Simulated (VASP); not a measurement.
Cu, 6 atoms in the cell. The structure is hexagonal, space group P6_3/mmc (No. 194). Conventional cell: a = 2.566 Å, b = 2.566 Å, c = 12.571 Å, α = 90.00°, β = 90.00°, γ = 120.00°. Cu (site symmetry -6m2) has 12 Cu at 2.57 Å within 3.4 Å. Cu (site symmetry 3m) has 12 Cu at 2.57 Å within 3.4 Å. This isn't the form of Cu at room conditions, which is fcc.

| Property | Result |
| --- | --- |
| Program | VASP 6.6.1 |
| Task | single point |
| Functional | PBE |
| Potentials or basis | VASP PAW PBE potentials, release 64 (Cu) |
| Cutoff | 520 eV |
| k mesh | 21 × 21 × 7 |
| Occupations | methfessel-paxton, width 0.1 eV |
| Spin | no spin polarisation |
| Dipole correction | no |
| Further INCAR settings | ALGO = Normal; EDIFF = 1e-06; NBANDS = 42 |

Potentials or basis: VASP PAW PBE potentials, release 64 (Cu).

Run with:

```console
$ cat potpaw_PBE.64/Cu/POTCAR > POTCAR
$ mpirun -np 1 vasp_std > vasp.out
```

Hardware: 1 thread of Oxide Virtual Turin-like Processor, with other jobs on the host.

**Question.** Estimate the wall time of this run.

**Answer.** It took 7.5 min on 1 thread of Oxide Virtual Turin-like Processor, on a shared host, peak memory 0.44 GiB. Counts: scf iterations 16, k points 192.
